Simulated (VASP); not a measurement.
# CdS (zincblende type) (F-43m) in VASP: notebook, part 2 of 2

VASP 6.6.1. Earlier steps stand in the parts before.

## 3. Single point, LDA (15.26 Å³/atom)

This run uses another cell than the first one, of 15.26 Å³/atom.

The input, INCAR:

```
PREC = Accurate
ENCUT = 500
EDIFF = 1E-6
ISMEAR = -1
SIGMA = 0.08
LREAL = F
LASPH = T
NELM = 120
ALGO = Normal
ISIF = 2
LWAVE = F
LCHARG = F
NBANDS = 16
GGA_COMPAT = F
```

The input, KPOINTS:

```
regular mesh
0
Gamma
  11 11 11
```

The input, POSCAR:

```
CdS
1.0
    0.0000000000      2.4805447714      2.4805447714
    2.4805447714      0.0000000000      2.4805447714
    2.4805447714      2.4805447714      0.0000000000
Cd S
1 1
Direct
    0.0000000000      0.0000000000      0.0000000000
    0.2500000000      0.2500000000      0.2500000000
```

Potentials or basis: VASP PAW LDA potentials, release 64 (Cd, S).

Launch:

```sh
$ cat potpaw_LDA.64/Cd/POTCAR potpaw_LDA.64/S/POTCAR > POTCAR
$ mpirun -np 1 vasp_std > vasp.out
```

Run time: 12 s. Hardware: 1 thread of Intel Xeon 8481C, shared host; peak memory 0.16 GiB.

It converged, with:

| Property | Result |
| --- | --- |
| Free energy | -4.2624 eV |
| Pressure | 87.4 GPa |
| Band gap on the k mesh | 1.67 eV |

Levels at points of the mesh, in eV from the valence-band top:
| k point | band 5 | band 6 | band 7 | band 8 | band 9 | band 10 | band 11 | band 12 | band 13 | band 14 |
| --- | --- | --- | --- | --- | --- | --- | --- | --- | --- | --- |
| (0.00, 0.00, 0.00) | -9.92 | -9.92 | 0.00 | 0.00 | 0.00 | 1.67 | 5.56 | 5.56 | 5.56 | 11.87 |

Caveat: the cell stands under pressure.

## 4. Single point, LDA (22.42 Å³/atom)

This run uses another cell than the first one, of 22.42 Å³/atom.

The input, INCAR:

```
PREC     = Accurate       # precision mode
ENCUT    = 500            # plane-wave cutoff, eV
EDIFF    = 1E-6           # SCF threshold, eV
ISMEAR   = -1             # smearing method
SIGMA    = 0.08           # smearing width, eV
LREAL    = F              # projectors in reciprocal space
LASPH    = T              # aspherical terms in the spheres
NELM     = 120            # most SCF steps
ALGO     = Normal         # electronic algorithm
ISIF     = 2              # what is computed and relaxed
LWAVE    = F              # write WAVECAR
LCHARG   = F              # write CHGCAR
NBANDS   = 16             # bands
GGA_COMPAT= F
```

The input, KPOINTS:

```
Automatic mesh
0
Gamma
  11 11 11
```

The input, POSCAR:

```
CdS
1.0
    0.0000000000      2.8196575317      2.8196575317
    2.8196575317      0.0000000000      2.8196575317
    2.8196575317      2.8196575317      0.0000000000
Cd S
1 1
Direct
    0.0000000000      0.0000000000      0.0000000000
    0.2500000000      0.2500000000      0.2500000000
```

Potentials or basis: VASP PAW LDA potentials, release 64 (Cd, S).

Launch:

```sh
$ cat potpaw_LDA.64/Cd/POTCAR potpaw_LDA.64/S/POTCAR > POTCAR
$ mpirun -np 1 vasp_std > vasp.out
```

OUTCAR:

```text
PREC = Accurate
   ENCUT = 500
   EDIFF = 1E-6
   ISMEAR = -1
   LREAL = F
   LASPH = T
   NELM = 120
   ISIF = 2

 ion  position               nearest neighbor table
   1  0.000  0.000  0.000-   2 2.44   2 2.44   2 2.44   2 2.44
   2  0.250  0.250  0.250-   1 2.44   1 2.44   1 2.44   1 2.44

  LATTYP: Found a face centered cubic cell.
 ALAT       =     5.6393150634

  Lattice vectors:

 A1 = (   0.0000000000,   2.8196575317,   2.8196575317)
 A2 = (   2.8196575317,   0.0000000000,   2.8196575317)
 A3 = (   2.8196575317,   2.8196575317,   0.0000000000)

Analysis of symmetry for initial positions (statically):
=====================================================================
 Subroutine PRICEL returns:
 Original cell was already a primitive cell.

 Routine SETGRP: Setting up the symmetry group for a
 face centered cubic supercell.

 Subroutine GETGRP returns: Found 24 space group operations
 (whereof 24 operations were pure point group operations)
 out of a pool of 48 trial point group operations.

[... 155 lines left out ...]
  ---------------------------------------------------
  ext. energy  EPLUGINS =         0.00000000
  ---------------------------------------------------
  free energy    TOTEN  =        -7.35453627 eV

  energy without entropy =       -7.35452870  energy(sigma->0) =       -7.35453248

 E-fermi :   2.7356     XC(G=0): -10.0543

 val. band max:        2.0784164581   @ k =   0.0000   0.0000   0.0000
 cond. band min:       3.1844832436   @ k =   0.0000   0.0000   0.0000
 fundamental gap:      1.1060667855
 Fermi energy:         2.7356151704

 k-point     1 :       0.0000    0.0000    0.0000
  band No.  band energies     occupation
      1     -10.9660      2.00000
      2      -6.1513      2.00000
      3      -6.1513      2.00000
      4      -6.1513      2.00000
      5      -5.5153      2.00000
      6      -5.5153      2.00000
[... 433 lines left out ...]
      3      -6.0053      2.00000
      4      -5.8000      2.00000
      5      -5.5457      2.00000
      6      -5.4529      2.00000
[... 8 lines left out ...]
     15      13.8481      0.00000
     16      15.6470      0.00000

 [... further k-points ...]
[... 5 lines left out ...]
  --------------------------------------------------------------------------------------
  -------------------------------------------------------------------------------------
  Total        1.5534901      1.5534901      1.5534901     -0.0000000     -0.0000000     -0.0000000
  in kB       55.5136760     55.5136760     55.5136760     -0.0000000     -0.0000000     -0.0000000
  external PRESSURE =      55.5136760 kB  Pullay stress =       0.0000000 kB

 VOLUME and BASIS-vectors are now :
 -----------------------------------------------------------------------------
  energy-cutoff  :      500.00
  volume of cell :       44.84
      direct lattice vectors                 reciprocal lattice vectors
     0.000000000  2.819657532  2.819657532    -0.177326500  0.177326500  0.177326500
     2.819657532  0.000000000  2.819657532     0.177326500 -0.177326500  0.177326500
     2.819657532  2.819657532  0.000000000     0.177326500  0.177326500 -0.177326500

 POSITION                                       TOTAL-FORCE (eV/Angst)
 -----------------------------------------------------------------------------------
      0.00000      0.00000      0.00000        -0.000000     -0.000000     -0.000000
      1.40983      1.40983      1.40983         0.000000      0.000000      0.000000
 -----------------------------------------------------------------------------------
    total drift:                               -0.000000     -0.000000     -0.000000

  FREE ENERGIE OF THE ION-ELECTRON SYSTEM (eV)
  ---------------------------------------------------
  free  energy   TOTEN  =        -7.3545362672 eV

  energy  without entropy=       -7.3545287028  energy(sigma->0) =       -7.35453248
```

stdout:

```text
POSCAR found type information on POSCAR CdS
 POSCAR found :  2 types and       2 ions
 scaLAPACK will be used
 LDA part: xc-table for (Slater(with rela. corr.)+CA(PZ))
 , standard interpolation
 POSCAR, INCAR and KPOINTS ok, starting setup
 FFT: planning ... GRIDC
 FFT: planning ... GRID_SOFT
 FFT: planning ... GRID
 WAVECAR not read
 entering main loop
```

Run time: 18 s. Hardware: 1 thread of Intel Xeon 8481C, shared host; peak memory 0.17 GiB.

Results:

| Property | Result |
| --- | --- |
| Free energy | -7.3545 eV |
| Pressure | 5.6 GPa |
| Band gap on the k mesh | 1.11 eV |

Caveat: the cell stands under pressure.

## 5. Single point, LDA (13.12 Å³/atom)

This run uses another cell than the first one, of 13.12 Å³/atom.

The input, INCAR:

```
PREC = Accurate
ENCUT = 500
EDIFF = 1E-6
ISMEAR = -1
SIGMA = 0.08
LREAL = F
LASPH = T
NELM = 120
ALGO = Normal
ISIF = 2
LWAVE = F
LCHARG = F
NBANDS = 16
GGA_COMPAT = F
```

KPOINTS is that of step 4.

The input, POSCAR:

```
CdS
1.0
    0.0000000000      2.3583484606      2.3583484606
    2.3583484606      0.0000000000      2.3583484606
    2.3583484606      2.3583484606      0.0000000000
Cd S
1 1
Direct
    0.0000000000      0.0000000000      0.0000000000
    0.2500000000      0.2500000000      0.2500000000
```

Potentials or basis: VASP PAW LDA potentials, release 64 (Cd, S).

Launch:

```sh
$ cat potpaw_LDA.64/Cd/POTCAR potpaw_LDA.64/S/POTCAR > POTCAR
$ mpirun -np 1 vasp_std > vasp.out
```

OUTCAR:

```text
PREC = Accurate
   ENCUT = 500
   EDIFF = 1E-6
   ISMEAR = -1
   LREAL = F
   LASPH = T
   NELM = 120
   ISIF = 2

 ion  position               nearest neighbor table
   1  0.000  0.000  0.000-   2 2.04   2 2.04   2 2.04   2 2.04
   2  0.250  0.250  0.250-   1 2.04   1 2.04   1 2.04   1 2.04

  LATTYP: Found a face centered cubic cell.
 ALAT       =     4.7166969212

  Lattice vectors:

 A1 = (   0.0000000000,   2.3583484606,   2.3583484606)
 A2 = (   2.3583484606,   0.0000000000,   2.3583484606)
 A3 = (   2.3583484606,   2.3583484606,   0.0000000000)
[... 622 lines left out ...]
      3      -3.1773      2.00000
      4      -3.0782      2.00000
      5      -1.8679      2.00000
      6      -1.5123      2.00000
[... 8 lines left out ...]
     15      22.3015      0.00000
     16      24.5648      0.00000

 [... further k-points ...]
[... 5 lines left out ...]
  --------------------------------------------------------------------------------------
  -------------------------------------------------------------------------------------
  Total       26.9708027     26.9708027     26.9708027      0.0000000      0.0000000     -0.0000000
  in kB     1647.2159259   1647.2159259   1647.2159259      0.0000000      0.0000000     -0.0000000
  external PRESSURE =    1647.2159259 kB  Pullay stress =       0.0000000 kB

 VOLUME and BASIS-vectors are now :
 -----------------------------------------------------------------------------
  energy-cutoff  :      500.00
  volume of cell :       26.23
      direct lattice vectors                 reciprocal lattice vectors
     0.000000000  2.358348461  2.358348461    -0.212012774  0.212012774  0.212012774
     2.358348461  0.000000000  2.358348461     0.212012774 -0.212012774  0.212012774
     2.358348461  2.358348461  0.000000000     0.212012774  0.212012774 -0.212012774

 POSITION                                       TOTAL-FORCE (eV/Angst)
 -----------------------------------------------------------------------------------
      0.00000      0.00000      0.00000         0.000000      0.000000      0.000000
      1.17917      1.17917      1.17917        -0.000000     -0.000000     -0.000000
 -----------------------------------------------------------------------------------
    total drift:                               -0.000000     -0.000000      0.000000

  FREE ENERGIE OF THE ION-ELECTRON SYSTEM (eV)
  ---------------------------------------------------
  free  energy   TOTEN  =        -0.9933828631 eV

  energy  without entropy=       -0.9933825473  energy(sigma->0) =       -0.99338271
```

OSZICAR:

```text
N       E                     dE             d eps       ncg     rms          rms(c)
DAV:   1     0.120040329185E+03    0.12004E+03   -0.98957E+03  1864   0.112E+03
DAV:   2     0.123872419712E+01   -0.11880E+03   -0.11290E+03  2176   0.284E+02
DAV:   3    -0.203871053085E+01   -0.32774E+01   -0.32725E+01  2072   0.492E+01
DAV:   4    -0.205223849916E+01   -0.13528E-01   -0.13527E-01  2248   0.332E+00
DAV:   5    -0.205232207138E+01   -0.83572E-04   -0.83571E-04  2112   0.249E-01    0.358E+01
DAV:   6    -0.112109104763E+01    0.93123E+00   -0.10481E+00  2296   0.202E+01    0.237E+01
DAV:   7    -0.101424052631E+01    0.10685E+00   -0.76397E-01  2152   0.726E+00    0.426E+00
DAV:   8    -0.994783501170E+00    0.19457E-01   -0.87791E-02  2064   0.430E+00    0.128E+00
DAV:   9    -0.993392763611E+00    0.13907E-02   -0.13639E-02  2256   0.124E+00    0.662E-02
DAV:  10    -0.993382065554E+00    0.10698E-04   -0.24599E-04  2048   0.232E-01    0.597E-02
DAV:  11    -0.993382863097E+00   -0.79754E-06   -0.87698E-06  2240   0.402E-02
   1 F= -.99338286E+00 E0= -.99338271E+00  d E =-.315801E-06
```

Run time: 8.2 s. Hardware: 1 thread of Intel Xeon 8481C, shared host; peak memory 0.14 GiB.

What came out:

| Item | Value |
| --- | --- |
| Free energy | -0.9934 eV |
| Pressure | 164.7 GPa |
| Band gap on the k mesh | 1.72 eV |

Levels at points of the mesh, in eV from the valence-band top:
```
           k point  band 7  band 8  band 9  band 10  band 11  band 12
(0.00, 0.00, 0.00)    0.00    0.00    0.00     1.72     5.04     5.04
```

Caveat: the cell stands under pressure; an odd mesh through Γ misses points on the zone boundary, where band edges can lie.

## 6. The runs side by side

```tsv
cell	gap on the mesh (eV)	pressure (GPa)
a = 3.648 Å, angles 60.0°, 2 atoms	1.55	49.5
a = 3.508 Å, angles 60.0°, 2 atoms	1.67	87.4
a = 3.988 Å, angles 60.0°, 2 atoms	1.11	5.6
a = 3.335 Å, angles 60.0°, 2 atoms	1.72	164.7
```

Alike in all rows: task single point; level LDA; potentials or basis VASP PAW LDA potentials, release 64 (Cd, S); no spin polarisation; k mesh 11 × 11 × 11; cutoff (eV) 500; smearing fermi-dirac 0.08 eV.

Caveats: the cell stands under pressure; an odd mesh through Γ misses points on the zone boundary, where band edges can lie (at least some runs).

Absolute energies hang on the potentials; compare differences alone.
